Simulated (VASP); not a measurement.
# TaSi2 in VASP: single point with LDA

Aim: the single point of TaSi2 with LDA.

All numbers are computed with VASP 6.6.1; they aren't measurements. Logs are shortened: lines on timing, memory, paths and dates and some standing lists are left out, and cuts for length are marked.

## 1. The cell of the first run

The cell holds a slab with vacuum, 15 atoms: a = 4.784 Å, b = 4.784 Å, c = 28.760 Å, α = 90.00°, β = 90.00°, γ = 120.00°.

## 2. Single point, LDA

Contents of INCAR:

```
SYSTEM = TaSi2
PREC = Accurate
ENCUT = 520
EDIFF = 1E-7
ISMEAR = 0
SIGMA = 0.1
LREAL = Auto
LASPH = .TRUE.
NELM = 80
ALGO = Normal
ISIF = 2
LWAVE = .FALSE.
LCHARG = .FALSE.
LDIPOL = .TRUE.
IDIPOL = 3
DIPOL = 0.5 0.5 0.499
NBANDS = 60
```

Contents of KPOINTS:

```
Automatic mesh
0
G
  6 6 1
  0 0 0
```

Contents of POSCAR:

```
TaSi2
1.0
    4.7839004600      0.0000000000      0.0000000000
   -2.3919502300      4.1429793300      0.0000000000
    0.0000000000      0.0000000000     28.7599999976
Ta Si
5 10
Direct
    0.5000000000      0.0000000000      0.3477051461
    0.0000000000      0.5000000000      0.4238525684
    0.5000000000      0.5000000000      0.4990604889
    0.5000000000      0.0000000000      0.5741246781
    0.0000000000      0.5000000000      0.6467235418
    0.8410300000      0.6820600000      0.3477051461
    0.1589700000      0.3179400000      0.3477051461
    0.6820600000      0.8410300000      0.4238525684
    0.3179400000      0.1589700000      0.4238525684
    0.1591285564      0.8380155932      0.4991315280
    0.8408714436      0.1619844068      0.4991315280
    0.8439777952      0.6863304516      0.5747277146
    0.1560222048      0.3136695484      0.5747277146
    0.6521935232      0.8233661932      0.6525892190
    0.3478064768      0.1766338068      0.6525892190
```

Potentials or basis: VASP PAW LDA potentials, release 64 (Ta_pv, Si).

On the command line:

```
$ cat potpaw_LDA.64/Ta_pv/POTCAR potpaw_LDA.64/Si/POTCAR > POTCAR
$ mpirun -np 1 vasp_std > vasp.out
```

OUTCAR:

```text
SYSTEM = TaSi2
   PREC = Accurate
   ENCUT = 520
   EDIFF = 1E-7
   ISMEAR = 0
   LREAL = Auto
   LASPH = .TRUE.
   NELM = 80
   ISIF = 2

 ion  position               nearest neighbor table
   1  0.500  0.000  0.348-   8 2.61   9 2.61   7 2.73   6 2.73   7 2.73   6 2.73   7 2.83   6 2.83
                             2 3.24   2 3.24
   2  0.000  0.500  0.424-  10 2.58  11 2.58   6 2.61   7 2.61   8 2.73   9 2.73   9 2.73   8 2.73
                             8 2.83   9 2.83   3 3.22   3 3.22   1 3.24   1 3.24
   3  0.500  0.500  0.499-   8 2.58   9 2.58  12 2.60  13 2.60  10 2.73  11 2.73  10 2.74  11 2.74
                            10 2.81  11 2.81   4 3.22   4 3.22   2 3.22   2 3.22
   4  0.500  0.000  0.574-  10 2.58  11 2.58  14 2.64  15 2.64  13 2.72  12 2.72  13 2.73  12 2.73
                            13 2.84  12 2.84   5 3.18   5 3.18   3 3.22   3 3.22
   5  0.000  0.500  0.647-  12 2.51  13 2.51  14 2.71  15 2.71  15 2.79  14 2.79  14 2.81  15 2.81
                             4 3.18   4 3.18
   6  0.841  0.682  0.348-   8 2.56   2 2.61   7 2.63   1 2.73   1 2.73   1 2.83   7 2.83   7 2.83

   7  0.159  0.318  0.348-   9 2.56   2 2.61   6 2.63   1 2.73   1 2.73   1 2.83   6 2.83   6 2.83

   8  0.682  0.841  0.424-  11 2.54   6 2.56   3 2.58   1 2.61   9 2.63   2 2.73   2 2.73   2 2.83
                             9 2.83   9 2.83
   9  0.318  0.159  0.424-  10 2.54   7 2.56   3 2.58   1 2.61   8 2.63   2 2.73   2 2.73   2 2.83
                             8 2.83   8 2.83
  10  0.159  0.838  0.499-  12 2.54   9 2.54   4 2.58   2 2.58  11 2.66   3 2.73   3 2.74  11 2.80
                             3 2.81  11 2.83
  11  0.841  0.162  0.499-  13 2.54   8 2.54   4 2.58   2 2.58  10 2.66   3 2.73   3 2.74  10 2.80
                             3 2.81  10 2.83
  12  0.844  0.686  0.575-   5 2.51  10 2.54  13 2.60   3 2.60  14 2.62   4 2.72   4 2.73  13 2.84
                             4 2.84  13 2.85
  13  0.156  0.314  0.575-   5 2.51  11 2.54  12 2.60   3 2.60  15 2.62   4 2.72   4 2.73  12 2.84
                             4 2.84  12 2.85
  14  0.652  0.823  0.653-  12 2.62   4 2.64  15 2.68   5 2.71  15 2.73   5 2.79   5 2.81  15 2.88

  15  0.348  0.177  0.653-  13 2.62   4 2.64  14 2.68   5 2.71  14 2.73   5 2.79   5 2.81  14 2.88

  LATTYP: Found a hexagonal cell.
 ALAT       =     4.7839004600
 C/A-ratio  =     6.0118307724

  Lattice vectors:

 A1 = (   4.7839004600,   0.0000000000,   0.0000000000)
 A2 = (  -2.3919502300,   4.1429793300,   0.0000000000)
 A3 = (   0.0000000000,   0.0000000000,  28.7599999976)

Analysis of symmetry for initial positions (statically):
=====================================================================
 Subroutine PRICEL returns:
 Original cell was already a primitive cell.

 Routine SETGRP: Setting up the symmetry group for a
 hexagonal supercell.

 Subroutine GETGRP returns: Found  2 space group operations
 (whereof  2 operations were pure point group operations)
 out of a pool of 24 trial point group operations.

The static configuration has the point symmetry C_2 .

Analysis of symmetry for dynamics (positions and initial velocities):
=====================================================================
 Subroutine PRICEL returns:
 Original cell was already a primitive cell.

 Routine SETGRP: Setting up the symmetry group for a
 hexagonal supercell.

 Subroutine GETGRP returns: Found  2 space group operations
 (whereof  2 operations were pure point group operations)
 out of a pool of 24 trial point group operations.

The dynamic configuration has the point symmetry C_2 .

 Subroutine INISYM returns: Found  2 space group operations
 (whereof  2 operations are pure point group operations),
 and found     1 'primitive' translations

----------------------------------------------------------------------------------------

                                     Primitive cell

  volume of cell :     570.0117

  direct lattice vectors                    reciprocal lattice vectors
     4.783900460  0.000000000  0.000000000     0.209034450  0.120686096  0.000000000
    -2.391950230  4.142979330  0.000000000     0.000000000  0.241372191  0.000000000
     0.000000000  0.000000000 28.759999998     0.000000000  0.000000000  0.034770515

  length of vectors
     4.783900460  4.783900462 28.759999998     0.241372192  0.241372191  0.034770515

  position of ions in fractional coordinates (direct lattice)
     0.500000000  0.000000000  0.347705146
     0.000000000  0.500000000  0.423852568
     0.500000000  0.500000000  0.499060489
     0.500000000  0.000000000  0.574124678
     0.000000000  0.500000000  0.646723542
     0.841030000  0.682060000  0.347705146
     0.158970000  0.317940000  0.347705146
     0.682060000  0.841030000  0.423852568
     0.317940000  0.158970000  0.423852568
     0.159128556  0.838015593  0.499131528
     0.840871444  0.161984407  0.499131528
     0.843977795  0.686330452  0.574727715
     0.156022205  0.313669548  0.574727715
     0.652193523  0.823366193  0.652589219
     0.347806477  0.176633807  0.652589219

  ion indices of the primitive-cell ions
   primitive index   ion index
                 1           1
                 2           2
                 3           3
                 4           4
                 5           5
                 6           6
                 7           7
                 8           8
                 9           9
                10          10
                11          11
                12          12
                13          13
                14          14
                15          15

----------------------------------------------------------------------------------------

 KPOINTS: Automatic mesh

Automatic generation of k-mesh.
 Grid dimensions read from file:
 generate k-points for:    6    6    1

 Generating k-lattice:

  Cartesian coordinates                     Fractional coordinates (reciprocal lattice)
     0.034839075  0.020114349  0.000000000     0.166666667  0.000000000  0.000000000
     0.000000000  0.040228699  0.000000000     0.000000000  0.166666667  0.000000000
     0.000000000  0.000000000  0.034770515     0.000000000  0.000000000  1.000000000

  Length of vectors
     0.040228699  0.040228699  0.034770515

  Shift w.r.t. Gamma in fractional coordinates (k-lattice)
     0.000000000  0.000000000  0.000000000

 Subroutine IBZKPT returns following result:
 ===========================================

 Found     20 irreducible k-points:

 Following reciprocal coordinates:
            Coordinates               Weight
  0.000000  0.000000  0.000000      1.000000
  0.166667 -0.000000  0.000000      2.000000
  0.000000  0.166667  0.000000      2.000000
 -0.166667  0.166667  0.000000      2.000000
  0.333333 -0.000000  0.000000      2.000000
  0.000000  0.333333  0.000000      2.000000
[... 12 lines left out ...]
  0.500000 -0.166667  0.000000      2.000000
  0.333333  0.333333  0.000000      2.000000
   k-points           NKPTS =     20   k-points in BZ     NKDIM =     20   number of bands    NBANDS=     60
   number of dos      NEDOS =    301   number of ions     NIONS =     15
   total plane-waves  NPLWV = 279936
   dimension x,y,z NGX =    36 NGY =   36 NGZ =  216
   dimension x,y,z NGXF=    72 NGYF=   72 NGZF=  432
   ions per type =               5  10
   NGX,Y,Z   is equivalent  to a cutoff of  12.51, 12.51, 12.49 a.u.
   NGXF,Y,Z  is equivalent  to a cutoff of  25.02, 25.02, 24.97 a.u.
 SYSTEM =  TaSi2
   PREC   = accura    normal or accurate (medium, high low for compatibility)
   ISTART =      0    job   : 0-new  1-cont  2-samecut
   ICHARG =      2    charge: 1-file 2-atom 10-const
   ISPIN  =      1    spin polarized calculation?
   LNONCOLLINEAR =      F non collinear calculations
   LSORBIT =      F    spin-orbit coupling
   LASPH  =      T    aspherical Exc in radial PAW
   ENCUT  =  520.0 eV  38.22 Ry    6.18 a.u.   8.89  8.89 53.47*2*pi/ulx,y,z
   NELM   =     80;   NELMIN=  2; NELMDL= -5     # of ELM steps
   EDIFF  = 0.1E-06   stopping-criterion for ELM
   LREAL  =      T    real-space projection
   EDIFFG = 0.1E-05   stopping-criterion for IOM
   NSW    =      0    number of steps for IOM
   IBRION =     -1    ionic relax: 0-MD 1-quasi-New 2-CG
   NFREE  =      0    steps in history (QN), initial steepest desc. (CG)
   ISIF   =      2    stress and relaxation
   ISYM   =      2    0-nonsym 1-usesym 2-fastsym
   POTIM  = 0.5000    time-step for ionic-motion
   TEBEG  =    0.0;   TEEND  =   0.0 temperature during run
   PSTRESS=    0.0 pullay stress
   NELECT =      95.0000    total number of electrons
   NUPDOWN=      -1.0000    fix difference up-down
   EMIN   =  10.00;   EMAX   =-10.00  energy-range for DOS
   EFERMI =   0.00;   METHOD = LEGACY
   ISMEAR =     0;   SIGMA  =   0.10  broadening in eV -4-tet -1-fermi 0-gaus
   EFERMI_NEDOS =   21; number of points for ismear=-14 and -15
   IALGO  =     38    algorithm
   IMIX   =      4    mixing-type and parameters
     AMIX     =   0.40;   BMIX     =  1.00
     AMIX_MAG =   1.60;   BMIX_MAG =  1.00
  volume/ion in A,a.u.               =      38.00       256.44
  Fermi-wavevector in a.u.,A,eV,Ry     =   0.900924  1.702499 11.043357  0.811664
  Thomas-Fermi vector in A             =   2.023941
   LORBIT       =      0    0 simple, 1 ext, 2 COOP (PROOUT), +10 PAW based schemes
   GGA     = CA    functional components
   LHFCALC =     F    Hartree Fock is set to
   AEXX    =    0.0000 exact exchange contribution
   IVDW    =     0    specifies the selected vdW correction
   LEPSILON=     F    determine dielectric tensor
   LRPA    =     F    only Hartree local field effects (RPA)
 non-spin polarized calculation
 Gauss-broadening in eV      SIGMA  =   0.10
  energy-cutoff  :      520.00
  volume of cell :      570.01
 maximum number of plane-waves:     15405
   NGX = 17   NGY = 17   NGZ =107

 dipolmoment           0.000000      0.000000     -0.021246 electrons x Angstroem

 number of electron      95.0000006 magnetization

 dipolmoment           0.000000      0.000000      0.017998 electrons x Angstroem

 Free energy of the ion-electron system (eV)
  ---------------------------------------------------
  ext. energy  EPLUGINS =         0.00000000
  ---------------------------------------------------
  free energy    TOTEN  =      -125.34321546 eV

  energy without entropy =     -125.28473556  energy(sigma->0) =     -125.31397551

 E-fermi :   0.8294     XC(G=0):  -5.3637

 val. band max:        0.8142811937   @ k =   0.5000   0.3333   0.0000
 cond. band min:       0.8306420344   @ k =  -0.3333   0.3333   0.0000
 fundamental gap:      0.0163608407
 Fermi energy:         0.8294309720

 k-point     1 :       0.0000    0.0000    0.0000
  band No.  band energies     occupation
      1     -33.6343      2.00000
      2     -33.4126      2.00000
      3     -33.4067      2.00000
      4     -33.3583      2.00000
      5     -33.2546      2.00000
      6     -33.2539      2.00000
[... 1229 lines left out ...]
     58       3.5330      0.00000
     59       3.6445      0.00000
 [bands above 59 left out]

------------------------ aborting loop because EDIFF is reached ----------------------------------------

 vacuum level on the upper side and lower side of the slab       (xc-potential included)         0.018        -0.149

  FORCE on cell =-STRESS in cart. coord.  units (eV):
  Direction    XX          YY          ZZ          XY          YZ          ZX
  --------------------------------------------------------------------------------------
  -------------------------------------------------------------------------------------
  Total      -13.9828359    -16.7590291     -0.8629171     -1.4093658      0.0000000      0.0000000
  in kB      -39.3026704    -47.1059378     -2.4254698     -3.9614166      0.0000000      0.0000000
  external PRESSURE =     -29.6113593 kB  Pullay stress =       0.0000000 kB

 VOLUME and BASIS-vectors are now :
 -----------------------------------------------------------------------------
  energy-cutoff  :      520.00
  volume of cell :      570.01
      direct lattice vectors                 reciprocal lattice vectors
     4.783900460  0.000000000  0.000000000     0.209034450  0.120686096  0.000000000
    -2.391950230  4.142979330  0.000000000     0.000000000  0.241372191  0.000000000
     0.000000000  0.000000000 28.759999998     0.000000000  0.000000000  0.034770515

 POSITION                                       TOTAL-FORCE (eV/Angst)
 -----------------------------------------------------------------------------------
      2.39195      0.00000     10.00000        -0.000000      0.000000      1.503209
     -1.19598      2.07149     12.19000        -0.000000      0.000000      0.078339
      1.19598      2.07149     14.35298        -0.000000      0.000000      0.007141
      2.39195      0.00000     16.51183        -0.000000      0.000000     -0.010739
     -1.19598      2.07149     18.59977        -0.000000      0.000000      0.035759
      2.39195      2.82576     10.00000        -0.016782     -0.335866     -0.430163
     -0.00000      1.31722     10.00000         0.016782      0.335866     -0.430163
      1.25121      3.48437     12.19000        -0.212619      0.261159     -0.413298
      1.14074      0.65861     12.19000         0.212619     -0.261159     -0.413298
     -1.24324      3.47188     14.35502         0.004274      0.016000     -0.003928
      3.63519      0.67110     14.35502        -0.004274     -0.016000     -0.003928
      2.39584      2.84345     16.52917         0.001130      0.001193      0.028372
     -0.00389      1.29953     16.52917        -0.001130     -0.001193      0.028372
      1.15058      3.41119     18.76847         0.007385      0.015617      0.012163
      1.24137      0.73179     18.76847        -0.007385     -0.015617      0.012163
 -----------------------------------------------------------------------------------
    total drift:                               -0.000000     -0.000000      0.008928

  FREE ENERGIE OF THE ION-ELECTRON SYSTEM (eV)
  ---------------------------------------------------
  free  energy   TOTEN  =      -125.3432154635 eV

  energy  without entropy=     -125.2847355607  energy(sigma->0) =     -125.31397551

 vacuum level on the upper side and lower side of the slab         5.249         5.078
```

Run time: 61 min. Hardware: 1 thread of Intel Xeon 8259CL, shared host; peak memory 0.69 GiB.

What came out:

* Free energy: -125.3432 eV
* Largest force: 1.503 eV/Å
* Band gap on the k mesh: zero (an odd number of electrons rules out a gap without spin polarisation)

Forces on the atoms (eV/Å):
```
Ta   0.000  0.000  1.503
Ta   0.000  0.000  0.078
Ta   0.000  0.000  0.007
Ta   0.000  0.000 -0.011
Ta   0.000  0.000  0.036
Si  -0.017 -0.336 -0.430
Si   0.017  0.336 -0.430
Si  -0.213  0.261 -0.413
Si   0.213 -0.261 -0.413
Si   0.004  0.016 -0.004
Si  -0.004 -0.016 -0.004
Si   0.001  0.001  0.028
Si  -0.001 -0.001  0.028
Si   0.007  0.016  0.012
Si  -0.007 -0.016  0.012
```

Caveat: spin-orbit coupling is left out, which moves the levels of the heavy elements; an odd number of electrons without spin polarisation forces a metal; a magnetic or distorted state may lie lower.
